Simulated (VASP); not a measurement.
Wanted: the native input for a VASP 6.6.1 run.

| Item | Value |
| --- | --- |
| Task | single point |
| Functional | PBE |
| Potentials or basis | VASP PAW PBE potentials, release 64 (O, Ba_sv, Y_sv, Ru_pv) |
| Cutoff | 520 eV |
| k mesh | 3 × 3 × 3 |
| Occupations | fermi-dirac, width 0.1 eV |
| Spin | no spin polarisation |
| Dipole correction | no |
| Further INCAR settings | ALGO = Normal; EDIFF = 1e-06; NBANDS = 48 |

The structure of Ba2YRuO5 (a cell with a defect) lies in POSCAR:

```
Ba2YRuO5
1.0
    0.0000000000      4.1846430000      4.1846430000
    4.1846430000      0.0000000000      4.1846430000
    4.1846430000      4.1846430000      0.0000000000
O Ba Y Ru
5 2 1 1
Direct
    0.7302188024      0.2703972597      0.2429251432
    0.2709585979      0.7258576180      0.2444583684
    0.5009047367      0.4982280448      0.8042517605
    0.2563139795      0.2509973969      0.7175098330
    0.7462055903      0.7479603397      0.2238544602
    0.2455874970      0.2433524198      0.2669682934
    0.7549990525      0.7533917469      0.7578779122
    0.0015155415     -0.0006934881      0.0204478614
    0.5012223265      0.4991124691      0.4891952551
```

The input as run:

INCAR

```
PREC = Accurate ; ENCUT = 520
EDIFF = 1E-6 ; ISMEAR = -1
SIGMA = 0.1 ; LREAL = F
LASPH = T ; NELM = 120
ALGO = Normal ; ISIF = 2
LWAVE = F ; LCHARG = T
GGA = PE ; LELF = T
LVHAR = T ; NBANDS = 48
GGA_COMPAT = F
```

KPOINTS

```
regular mesh
0
Gamma
  3 3 3
```

Potentials or basis: VASP PAW PBE potentials, release 64 (O, Ba_sv, Y_sv, Ru_pv).

Run with:

```console
$ cat potpaw_PBE.64/O/POTCAR potpaw_PBE.64/Ba_sv/POTCAR potpaw_PBE.64/Y_sv/POTCAR potpaw_PBE.64/Ru_pv/POTCAR > POTCAR
$ mpirun -np 1 vasp_std > vasp.out
```

It gave:

- Pressure: 5.6 GPa
- Largest force: 0.253 eV/Å
- Band gap on the k mesh: zero (an odd number of electrons rules out a gap without spin polarisation)

Caveat: the k points lie up to 0.43 Å⁻¹ apart, too coarse for converged energies and pressures of a metal; spin-orbit coupling is left out, which moves the levels of the heavy elements; an odd number of electrons without spin polarisation forces a metal; a magnetic or distorted state may lie lower.

Wall time 5.9 min on 1 thread of Intel Xeon 8259CL, on a shared host, peak memory 0.4 GiB.
